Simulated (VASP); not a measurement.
Set up this calculation in VASP 6.6.1, as the native input.

* Task: single point
* Functional: PBE
* Potentials or basis: VASP PAW PBE potentials, release 64 (Cl)
* Cutoff: 500 eV
* k mesh: 17 × 17 × 16
* Occupations: fermi-dirac, width 0.1 eV
* Spin: no spin polarisation
* Dipole correction: no
* Further INCAR settings: ALGO = Normal; EDIFF = 1e-06; NBANDS = 10

The structure of Cl lies in POSCAR:

```
Cl
1.0
    2.7214378411      0.0000000000      0.0000000000
   -1.3607189205      2.3568343052      0.0000000000
    0.0000000000      0.0000000000      2.1492710837
Cl
1
Direct
    0.0000000000      0.0000000000      0.0000000000
```

These files were run (other wordings do the same):

INCAR

```
SYSTEM = Cl
PREC = Accurate
ENCUT = 500
EDIFF = 1E-6
ISMEAR = -1
SIGMA = 0.1
LREAL = .False.
LASPH = .True.
NELM = 120
ALGO = Normal
ISIF = 2
LWAVE = .False.
LCHARG = .False.
GGA = PE
NBANDS = 10
GGA_COMPAT = .False.
```

KPOINTS

```
regular mesh
0
Gamma
  17 17 16
  0 0 0
```

Potentials or basis: VASP PAW PBE potentials, release 64 (Cl).

The run is started by

```bash
$ cat potpaw_PBE.64/Cl/POTCAR > POTCAR
$ mpirun -np 1 vasp_std > vasp.out
```

It gave:

```json
{
 "Pressure": "56.3 GPa",
 "Band gap on the k mesh": "zero (an odd number of electrons rules out a gap without spin polarisation)"
}
```

Caveat: the cell stands under pressure; an odd number of electrons without spin polarisation forces a metal; a magnetic or distorted state may lie lower.

Run time: 12 s on 1 thread of Intel(R) Xeon(R) Processor (Emerald Rapids), on a shared host, peak memory 0.14 GiB.
